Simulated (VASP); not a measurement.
# Nb4H in VASP: single point with LDA

Aim: the single point of Nb4H with LDA.

All numbers are computed with VASP 6.6.1; they aren't measurements. Logs are shortened: lines on timing, memory, paths and dates and some standing lists are left out, and cuts for length are marked.

## Step 1: The cell of the first run

The cell holds a slab with vacuum, 5 atoms: a = 2.927 Å, b = 4.139 Å, c = 21.258 Å, α = 90.00°, β = 90.00°, γ = 90.00°.

## Step 2: Single point, LDA

INCAR

```
SYSTEM = Nb4H
ALGO = Normal
DIPOL = 0.5 0.5 0.339
EDIFF = 1E-6
ENCUT = 400
GGA = CA
GGA_COMPAT = .FALSE.
IDIPOL = 3
ISIF = 2
ISMEAR = 0
LASPH = .TRUE.
LCHARG = .FALSE.
LDIPOL = .TRUE.
LREAL = .FALSE.
LWAVE = .FALSE.
NBANDS = 34
NELM = 120
NELMDL = -8
PREC = Accurate
SIGMA = 0.1
```

KPOINTS

```
k-points
0
G
  9 7 1
  0 0 0
```

POSCAR

```
Nb4H
1.0
    2.9270177669      0.0000000000      0.0000000000
    0.0000000000      4.1394282232      0.0000000000
    0.0000000000      0.0000000000     21.2576690685
Nb H
4 1
Direct
    0.5000000000      0.5000000000      0.1881673850
    0.0000000000      0.0000000000      0.2570135449
    0.5000000000      0.5000000000      0.3306382692
    0.0000000000      0.0000000000      0.3884559987
    0.0000000000      0.3333333333      0.5300519559
```

Potentials or basis: VASP PAW LDA potentials, release 64 (Nb_sv, H).

Started as:

```console
cat potpaw_LDA.64/Nb_sv/POTCAR potpaw_LDA.64/H/POTCAR > POTCAR
mpirun -np 1 vasp_std > vasp.out
```

OUTCAR:

```text
SYSTEM = Nb4H
   EDIFF = 1E-6
   ENCUT = 400
   GGA = CA
   ISIF = 2
   ISMEAR = 0
   LASPH = .TRUE.
   LREAL = .FALSE.
   NELM = 120
   NELMDL = -8
   PREC = Accurate

 ion  position               nearest neighbor table
   1  0.500  0.500  0.188-   2 2.93   2 2.93   2 2.93   2 2.93   3 3.03
   2  0.000  0.000  0.257-   4 2.79   1 2.93   1 2.93   1 2.93   1 2.93   3 2.98   3 2.98   3 2.98
                             3 2.98
   3  0.500  0.500  0.331-   4 2.82   4 2.82   4 2.82   4 2.82   2 2.98   2 2.98   2 2.98   2 2.98
                             1 3.03
   4  0.000  0.000  0.388-   2 2.79   3 2.82   3 2.82   3 2.82   3 2.82
   5  0.000  0.333  0.530-

  LATTYP: Found a simple orthorhombic cell.
 ALAT       =     2.9270177669
 B/A-ratio  =     1.4142135624
 C/A-ratio  =     7.2625691955

  Lattice vectors:

 A1 = (   2.9270177669,   0.0000000000,   0.0000000000)
 A2 = (   0.0000000000,   4.1394282232,   0.0000000000)
 A3 = (   0.0000000000,   0.0000000000,  21.2576690685)

Analysis of symmetry for initial positions (statically):
=====================================================================
 Subroutine PRICEL returns:
 Original cell was already a primitive cell.

 Routine SETGRP: Setting up the symmetry group for a
 simple orthorhombic supercell.

 Subroutine GETGRP returns: Found  2 space group operations
 (whereof  2 operations were pure point group operations)
 out of a pool of  8 trial point group operations.

The static configuration has the point symmetry C_1h.

Analysis of symmetry for dynamics (positions and initial velocities):
=====================================================================
 Subroutine PRICEL returns:
 Original cell was already a primitive cell.

 Routine SETGRP: Setting up the symmetry group for a
 simple orthorhombic supercell.

 Subroutine GETGRP returns: Found  2 space group operations
 (whereof  2 operations were pure point group operations)
 out of a pool of  8 trial point group operations.

The dynamic configuration has the point symmetry C_1h.

 Subroutine INISYM returns: Found  2 space group operations
 (whereof  2 operations are pure point group operations),
 and found     1 'primitive' translations

----------------------------------------------------------------------------------------

                                     Primitive cell

  volume of cell :     257.5617

  direct lattice vectors                    reciprocal lattice vectors
     2.927017767  0.000000000  0.000000000     0.341644663  0.000000000  0.000000000
     0.000000000  4.139428223  0.000000000     0.000000000  0.241579258  0.000000000
     0.000000000  0.000000000 21.257669069     0.000000000  0.000000000  0.047041846

  length of vectors
     2.927017767  4.139428223 21.257669069     0.341644663  0.241579258  0.047041846

  position of ions in fractional coordinates (direct lattice)
     0.500000000  0.500000000  0.188167385
     0.000000000  0.000000000  0.257013545
     0.500000000  0.500000000  0.330638269
     0.000000000  0.000000000  0.388455999
     0.000000000  0.333333333  0.530051956

  ion indices of the primitive-cell ions
   primitive index   ion index
                 1           1
                 2           2
                 3           3
                 4           4
                 5           5

----------------------------------------------------------------------------------------

 KPOINTS: k-points

Automatic generation of k-mesh.
 Grid dimensions read from file:
 generate k-points for:    9    7    1

 Generating k-lattice:

  Cartesian coordinates                     Fractional coordinates (reciprocal lattice)
     0.037960518  0.000000000  0.000000000     0.111111111  0.000000000  0.000000000
     0.000000000  0.034511323  0.000000000     0.000000000  0.142857143  0.000000000
     0.000000000  0.000000000  0.047041846     0.000000000  0.000000000  1.000000000

  Length of vectors
     0.037960518  0.034511323  0.047041846

  Shift w.r.t. Gamma in fractional coordinates (k-lattice)
     0.000000000  0.000000000  0.000000000

 Subroutine IBZKPT returns following result:
 ===========================================

 Found     20 irreducible k-points:

 Following reciprocal coordinates:
            Coordinates               Weight
  0.000000  0.000000  0.000000      1.000000
  0.111111  0.000000  0.000000      2.000000
  0.222222  0.000000  0.000000      2.000000
  0.333333  0.000000  0.000000      2.000000
  0.444444  0.000000  0.000000      2.000000
  0.000000  0.142857  0.000000      2.000000
[... 12 lines left out ...]
  0.333333  0.428571  0.000000      4.000000
  0.444444  0.428571  0.000000      4.000000
   k-points           NKPTS =     20   k-points in BZ     NKDIM =     20   number of bands    NBANDS=     34
   number of dos      NEDOS =    301   number of ions     NIONS =      5
   total plane-waves  NPLWV =  78400
   dimension x,y,z NGX =    20 NGY =   28 NGZ =  140
   dimension x,y,z NGXF=    40 NGYF=   56 NGZF=  280
   ions per type =               4   1
   NGX,Y,Z   is equivalent  to a cutoff of  11.36, 11.25, 10.95 a.u.
   NGXF,Y,Z  is equivalent  to a cutoff of  22.72, 22.49, 21.90 a.u.
 SYSTEM =  Nb4H
   PREC   = accura    normal or accurate (medium, high low for compatibility)
   ISTART =      0    job   : 0-new  1-cont  2-samecut
   ICHARG =      2    charge: 1-file 2-atom 10-const
   ISPIN  =      1    spin polarized calculation?
   LNONCOLLINEAR =      F non collinear calculations
   LSORBIT =      F    spin-orbit coupling
   LASPH  =      T    aspherical Exc in radial PAW
   ENCUT  =  400.0 eV  29.40 Ry    5.42 a.u.   4.77  6.75 34.67*2*pi/ulx,y,z
   NELM   =    120;   NELMIN=  2; NELMDL= -8     # of ELM steps
   EDIFF  = 0.1E-05   stopping-criterion for ELM
   LREAL  =      F    real-space projection
   EDIFFG = 0.1E-04   stopping-criterion for IOM
   NSW    =      0    number of steps for IOM
   IBRION =     -1    ionic relax: 0-MD 1-quasi-New 2-CG
   NFREE  =      0    steps in history (QN), initial steepest desc. (CG)
   ISIF   =      2    stress and relaxation
   ISYM   =      2    0-nonsym 1-usesym 2-fastsym
   POTIM  = 0.5000    time-step for ionic-motion
   TEBEG  =    0.0;   TEEND  =   0.0 temperature during run
   PSTRESS=    0.0 pullay stress
   NELECT =      53.0000    total number of electrons
   NUPDOWN=      -1.0000    fix difference up-down
   EMIN   =  10.00;   EMAX   =-10.00  energy-range for DOS
   EFERMI =   0.00;   METHOD = LEGACY
   ISMEAR =     0;   SIGMA  =   0.10  broadening in eV -4-tet -1-fermi 0-gaus
   EFERMI_NEDOS =   21; number of points for ismear=-14 and -15
   IALGO  =     38    algorithm
   IMIX   =      4    mixing-type and parameters
     AMIX     =   0.40;   BMIX     =  1.00
     AMIX_MAG =   1.60;   BMIX_MAG =  1.00
  volume/ion in A,a.u.               =      51.51       347.62
  Fermi-wavevector in a.u.,A,eV,Ry     =   0.966510  1.826439 12.709767  0.934142
  Thomas-Fermi vector in A             =   2.096318
   LORBIT       =      0    0 simple, 1 ext, 2 COOP (PROOUT), +10 PAW based schemes
   GGA     = CA    functional components
   LHFCALC =     F    Hartree Fock is set to
   AEXX    =    0.0000 exact exchange contribution
   IVDW    =     0    specifies the selected vdW correction
   LEPSILON=     F    determine dielectric tensor
   LRPA    =     F    only Hartree local field effects (RPA)
 non-spin polarized calculation
 Gauss-broadening in eV      SIGMA  =   0.10
  energy-cutoff  :      400.00
  volume of cell :      257.56
 maximum number of plane-waves:      4701
 NGX is ok and might be reduce to    20

 dipolmoment           0.000000      0.000000     -0.315494 electrons x Angstroem

 number of electron      52.9999996 magnetization

 dipolmoment           0.000000      0.000000      0.168154 electrons x Angstroem

 Free energy of the ion-electron system (eV)
  ---------------------------------------------------
  ext. energy  EPLUGINS =         0.00000000
  ---------------------------------------------------
  free energy    TOTEN  =       -40.96204455 eV

  energy without entropy =      -40.93444117  energy(sigma->0) =      -40.94824286

 E-fermi :  -0.3197     XC(G=0):  -5.0797

 val. band max:       -0.3255839414   @ k =   0.4444   0.2857   0.0000
 cond. band min:      -0.3195791826   @ k =   0.2222   0.4286   0.0000
 fundamental gap:      0.0060047588
 Fermi energy:        -0.3196941961

 k-point     1 :       0.0000    0.0000    0.0000
  band No.  band energies     occupation
      1     -54.8997      2.00000
      2     -54.8443      2.00000
      3     -54.5823      2.00000
      4     -54.4588      2.00000
      5     -31.5288      2.00000
      6     -31.3306      2.00000
[... 26 lines left out ...]
     33       1.5921      0.00000
     34       1.6762      0.00000

 k-point     2 :       0.1111    0.0000    0.0000
  band No.  band energies     occupation
      1     -54.8864      2.00000
      2     -54.8308      2.00000
      3     -54.5742      2.00000
      4     -54.4558      2.00000
      5     -31.4861      2.00000
      6     -31.3303      2.00000
[... 26 lines left out ...]
     33       1.9137      0.00000
     34       2.0602      0.00000

 k-point     3 :       0.2222    0.0000    0.0000
  band No.  band energies     occupation
      1     -54.8530      2.00000
      2     -54.7949      2.00000
      3     -54.5536      2.00000
      4     -54.4495      2.00000
      5     -31.3660      2.00000
      6     -31.3488      2.00000
[... 26 lines left out ...]
     33       1.7946      0.00000
     34       2.1521      0.00000
[... 556 lines left out ...]
 k-point    19 :       0.3333    0.4286    0.0000
  band No.  band energies     occupation
      1     -54.8075      2.00000
      2     -54.7361      2.00000
      3     -54.5287      2.00000
      4     -54.4657      2.00000
      5     -31.5148      2.00000
      6     -31.4452      2.00000
[... 26 lines left out ...]
     33       1.4311      0.00000
     34       1.9708      0.00000

 k-point    20 :       0.4444    0.4286    0.0000
  band No.  band energies     occupation
      1     -54.7892      2.00000
      2     -54.7169      2.00000
      3     -54.5105      2.00000
      4     -54.4481      2.00000
      5     -31.6273      2.00000
      6     -31.5804      2.00000
[... 26 lines left out ...]
     33       1.8752      0.00000
     34       2.3359      0.00000

------------------------ aborting loop because EDIFF is reached ----------------------------------------

 vacuum level on the upper side and lower side of the slab       (xc-potential included)         0.992        -1.451

  FORCE on cell =-STRESS in cart. coord.  units (eV):
  Direction    XX          YY          ZZ          XY          YZ          ZX
  --------------------------------------------------------------------------------------
  -------------------------------------------------------------------------------------
  Total       -7.8370189     -7.4110522     -4.5278777      0.0000000     -0.5683221      0.0000000
  in kB      -48.7506172    -46.1008677    -28.1659184      0.0000000     -3.5352797      0.0000000
  external PRESSURE =     -41.0058011 kB  Pullay stress =       0.0000000 kB

 VOLUME and BASIS-vectors are now :
 -----------------------------------------------------------------------------
  energy-cutoff  :      400.00
  volume of cell :      257.56
      direct lattice vectors                 reciprocal lattice vectors
     2.927017767  0.000000000  0.000000000     0.341644663  0.000000000  0.000000000
     0.000000000  4.139428223  0.000000000     0.000000000  0.241579258  0.000000000
     0.000000000  0.000000000 21.257669069     0.000000000  0.000000000  0.047041846

 POSITION                                       TOTAL-FORCE (eV/Angst)
 -----------------------------------------------------------------------------------
      1.46351      2.06971      4.00000         0.000000      0.022692      1.383619
      0.00000      0.00000      5.46351         0.000000     -0.030445     -1.419294
      1.46351      2.06971      7.02860         0.000000     -0.148948     -0.129519
      0.00000      0.00000      8.25767         0.000000      0.402300      0.956912
      0.00000      1.37981     11.26767         0.000000     -0.245599     -0.791717
 -----------------------------------------------------------------------------------
    total drift:                                0.000000     -0.000009      0.000321

  FREE ENERGIE OF THE ION-ELECTRON SYSTEM (eV)
  ---------------------------------------------------
  free  energy   TOTEN  =       -40.9620445526 eV

  energy  without entropy=      -40.9344411652  energy(sigma->0) =      -40.94824286

 vacuum level on the upper side and lower side of the slab         5.837         3.319
```

Wall time 3.7 min (1 thread of Intel Xeon (Emerald Rapids), shared host); peak memory 0.27 GiB.

Results:

```yaml
Free_energy: -40.9620 eV
Largest_force: 1.420 eV/Å
Band_gap_on_the_k_mesh: zero (an odd number of electrons rules out a gap without spin polarisation)
```

Forces on the atoms (eV/Å):
```
Nb   0.000  0.023  1.384
Nb   0.000 -0.030 -1.419
Nb   0.000 -0.149 -0.130
Nb   0.000  0.402  0.957
H    0.000 -0.246 -0.792
```

Levels at points of the mesh, in eV from the Fermi level:
```tsv
k point	band 22	band 23	band 24	band 25	band 26	band 27	band 28	band 29	band 30	band 31
(0.00, 0.00, 0.00)	-1.74	-1.30	-0.95	-0.47	-0.29	0.25	0.34	0.35	0.66	1.56
```
